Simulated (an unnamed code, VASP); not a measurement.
## Two plane-wave programs on Hf2C5

The input INCAR:

```
ALGO     = Normal         # electronic algorithm
EDIFF    = 1E-7           # SCF threshold, eV
EDIFFG   = -0.08          # ionic threshold
ENCUT    = 600            # plane-wave cutoff, eV
GGA      = PE             # functional
IBRION   = 2              # ionic algorithm
ISIF     = 3              # what is computed and relaxed
ISMEAR   = 0              # smearing method
LASPH    = True           # aspherical terms in the spheres
LCHARG   = False          # write CHGCAR
LREAL    = False          # projectors in reciprocal space
LWAVE    = False          # write WAVECAR
NELM     = 80             # most SCF steps
NSW      = 36             # ionic steps
PREC     = Accurate       # precision mode
SIGMA    = 0.2            # smearing width, eV
```

KPOINTS

```
k-points
0
Gamma
  4 3 2
```

File POSCAR:

```
Hf2C5
1.0
    4.3544805200      0.0000000000      0.0000000000
    0.0000000000      5.0244006000      0.0000000000
    0.0000000000      0.0000000000      8.1202433900
Hf C
4 10
Direct
    0.0000000000      0.0000000000      0.6800000000
    0.0000000000      0.0000000000      0.3200000000
    0.5000000000      0.5000000000      0.6800000000
    0.5000000000      0.5000000000      0.3200000000
    0.5000000000      0.0000000000      0.5000000000
    0.6667000000      0.5000000000      0.0000000000
    0.8333000000      0.7500000000      0.0000000000
    0.6667000000      0.0000000000      0.0000000000
    0.8333000000      0.2500000000      0.0000000000
    0.3333000000      0.0000000000      0.0000000000
    0.1667000000      0.7500000000      0.0000000000
    0.3333000000      0.5000000000      0.0000000000
    0.1667000000      0.2500000000      0.0000000000
    0.0000000000      0.5000000000      0.5000000000
```

Input for the unnamed code:

```yaml
crystal:
  lattice:
    - [4.35448052, 0.0, 0.0]
    - [0.0, 5.0244006, 0.0]
    - [0.0, 0.0, 8.12024339]
  atoms:
    - { symbol: Hf, position: [0.0, 0.0, 0.68] }
    - { symbol: Hf, position: [0.0, 0.0, 0.32] }
    - { symbol: Hf, position: [0.5, 0.5, 0.68] }
    - { symbol: Hf, position: [0.5, 0.5, 0.32] }
    - { symbol: C, position: [0.5, 0.0, 0.5] }
    - { symbol: C, position: [0.6667, 0.5, 0.0] }
    - { symbol: C, position: [0.8333, 0.75, 0.0] }
    - { symbol: C, position: [0.6667, 0.0, 0.0] }
    - { symbol: C, position: [0.8333, 0.25, 0.0] }
    - { symbol: C, position: [0.3333, 0.0, 0.0] }
    - { symbol: C, position: [0.1667, 0.75, 0.0] }
    - { symbol: C, position: [0.3333, 0.5, 0.0] }
    - { symbol: C, position: [0.1667, 0.25, 0.0] }
    - { symbol: C, position: [0.0, 0.5, 0.5] }
basis:
  ecutwfc: 420
kpoints:
  mp_grid: { grid: [4, 3, 2] }
hamiltonian:
  xc: pbe
scf:
  occupations: { method: gaussian, width: 0.2 }
  lower_state_search: "off"
output:
  forces: true
  stress: true
  eigenvalues: true
relax:
  adjacent_minimum: "off"
  f_tol: 0.08
  max_steps: 16
  cell: { stress_tol: 0.8 }
```

Alike in both runs: task relaxation of cell and atoms; functional PBE; k mesh 4 × 3 × 2; occupations gaussian, width 0.2 eV; no spin polarisation.

|  | VASP | unnamed code |
| --- | --- | --- |
| version | VASP 6.6.1 | unnamed code |
| potentials or method | VASP PAW PBE potentials, release 64 (Hf_pv, C), cutoff 600 eV | scalar-relativistic, plane waves, PAW |
| valence electrons in the cell | 80 | 144 |

|  | VASP | unnamed code | unnamed code less VASP |
| --- | --- | --- | --- |
| gap on the k mesh at the Fermi level, each at its own relaxed structure (eV) | none | none | - |
| relaxed volume (Å³/atom) | 10.75 | 10.84 | +0.086 |
| relaxed cell length with the largest relative difference (Å) | 7.247 | 7.286 | +0.0394 |

A gap of «none» marks a metal or a gap that the smearing closes. VASP's potentials hold 80 valence electrons a cell and the unnamed code's 144, so a difference there can come from the potentials and not from the codes.

The k mesh is coarse, so the values compare programs but aren't converged. Neither program's run includes spin-orbit coupling. Noted on VASP's run: the volume moved by over 15 %.

Time and hardware:

- unnamed code: 151 s of wall time on 1 thread of an Intel Xeon Platinum 8259CL (Skylake/Cascade Lake), started by `dft run input.yaml --threads 1 --pin off --max-ram 2560MiB --backend cpu --events-out ev --progress --plain --runs-dir out`.

Each run was timed once on a shared host, so it is rough. The unnamed code's time covers its whole relaxation, of 6 steps. The unnamed code was a development build. These times show the scale of the cost.
